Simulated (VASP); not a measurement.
Wanted: the native input for a VASP 6.6.1 run.

| Item | Value |
| --- | --- |
| Task | relaxation of cell and atoms |
| Functional | PBE |
| Potentials or basis | VASP PAW PBE potentials, release 64 (Mg, O) |
| Cutoff | 600 eV |
| k mesh | 4 × 4 × 3 |
| Occupations | gaussian, width 0.2 eV |
| Spin | no spin polarisation |
| Dipole correction | no |
| Further INCAR settings | ALGO = Normal; EDIFF = 1e-07; IBRION = 2; EDIFFG = -0.08; NSW = 36; ISIF = 3 |

The structure of Mg2O lies in POSCAR:

```
Mg2O
1.0
    4.2876917800      0.0000000000      0.0000000000
   -2.1438458900      3.7132500100      0.0000000000
    0.0000000000      0.0000000000      5.9208613100
Mg O
4 2
Direct
    0.0000000000      0.0000000000      0.5000000000
    0.5184830000      0.0000000000      0.0000000000
    0.0000000000      0.5184830000      0.0000000000
    0.4815170000      0.4815170000      0.0000000000
    0.3333333300      0.6666666700      0.5000000000
    0.6666666700      0.3333333300      0.5000000000
```

The cell was generated, and may not be a known phase.

One way to write it, as run:

INCAR

```
PREC     = Accurate       # precision mode
ENCUT    = 600            # plane-wave cutoff, eV
EDIFF    = 1E-7           # SCF threshold, eV
ISMEAR   = 0              # smearing method
SIGMA    = 0.2            # smearing width, eV
LREAL    = F              # projectors in reciprocal space
LASPH    = T              # aspherical terms in the spheres
NELM     = 120            # most SCF steps
ALGO     = Normal         # electronic algorithm
ISIF     = 3              # what is computed and relaxed
LWAVE    = F              # write WAVECAR
LCHARG   = F              # write CHGCAR
GGA      = PE             # functional
IBRION   = 2              # ionic algorithm
NSW      = 36             # ionic steps
EDIFFG   = -0.08          # ionic threshold
GGA_COMPAT= F            
NELMIN   = 4
```

KPOINTS

```
Automatic mesh
0
Gamma
  4 4 3
```

Potentials or basis: VASP PAW PBE potentials, release 64 (Mg, O).

Run with:

```console
$ cat potpaw_PBE.64/Mg/POTCAR potpaw_PBE.64/O/POTCAR > POTCAR
$ mpirun -np 1 vasp_std > vasp.out
```

It gave:

```
Relaxed volume                        : 13.67 Å³/atom
Relaxed cell                          : a = 5.784 Å, b = 5.784 Å, c = 2.831 Å, α = 90.00°, β = 90.00°, γ = 120.00°
Space group after relaxing (to 0.1 Å) : P6/mmm (No. 191)
Energy gained by relaxing             : 2551.0 meV/atom
Ionic steps                           : 21
Pressure after relaxing               : -0.4 GPa
Largest force after relaxing          : 0.028 eV/Å
Band gap on the k mesh                : zero (bands 10 and 11 overlap by 1.21 eV)
```

Caveat: the k points lie up to 0.74 Å⁻¹ apart in the final cell, too coarse for converged energies and pressures of a metal; a cell axis changed by over 15 % at a fixed basis, so the end point is rough.

Wall time 6.7 min on 1 thread of Intel Xeon 8481C (shared host), peak memory 0.26 GiB.
